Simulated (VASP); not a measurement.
# PbF2: elastic constants with PBE

The system is PbF2.

```
CELL_PARAMETERS angstrom
0.00000 2.96366 2.96366
2.96366 0.00000 2.96366
2.96366 2.96366 0.00000
ATOMIC_POSITIONS crystal
Pb 0.00000 0.00000 0.00000
F 0.75000 0.75000 0.75000
F 0.25000 0.25000 0.25000
```

```yaml
Program: VASP 6.6.1
Task: elastic constants
Functional: PBE
Potentials_or_basis: VASP PAW PBE potentials, release 64 (Pb_d, F)
Cutoff: 600 eV
k_mesh: 6 × 6 × 6
Occupations: gaussian, width 0.01 eV
Spin: no spin polarisation
Dipole_correction: no
Ions_in_elastic_constants: relaxed
Further_INCAR_settings: ALGO = Normal; EDIFF = 1e-08; NBANDS = 21; IBRION = 6; POTIM = 0.015; NSW = 1; ISIF = 3
```

The elastic constants C11, C12, C44 are 113, 61, 22 GPa and the voigt bulk modulus is 78 GPa. The highest phonon frequency at Γ, LO-TO splitting left out is 253 cm⁻¹.

Phonon frequencies in cm⁻¹ (negative: imaginary):
| q point | frequencies |
| --- | --- |
| (0.000, 0.000, 0.000) | 0 0 0 118 118 118 253 253 253 |

Elastic tensor in Voigt notation (GPa, in the Cartesian axes of the cell as first typed):
```
113  61  61   0   0   0
 61 113  61   0   0   0
 61  61 113   0   0   0
  0   0   0  22   0   0
  0   0   0   0  22   0
  0   0   0   0   0  22
```

Clamped-ion elastic tensor (GPa):
```
113  61  61   0   0   0
 61 113  61   0   0   0
 61  61 113   0   0   0
  0   0   0  34   0   0
  0   0   0   0  34   0
  0   0   0   0   0  34
```

Wall time 22 min on 1 thread of Oxide Virtual Turin-like Processor, with other jobs on the host, peak memory 0.27 GiB.

Note on the elastic constants: the cell is under a pressure of 2.4 GPa, the mean of the first three numbers on the first "in kB" line of OUTCAR. VASP's IBRION = 6 tables leave the pressure out of the nine constants of the upper-left block (C11, C12, …, C33). This is a convention, and it matters only for a stressed cell: the moduli and the test of stability need the slopes of stress against strain, which include it. So 2.4 GPa was added to those nine, and the others, such as C44, are unchanged. That makes C11 113 GPa in place of 110, and the Voigt bulk modulus 78 GPa in place of 76.

Caveat: the cell is under stress, which shifts elastic constants.
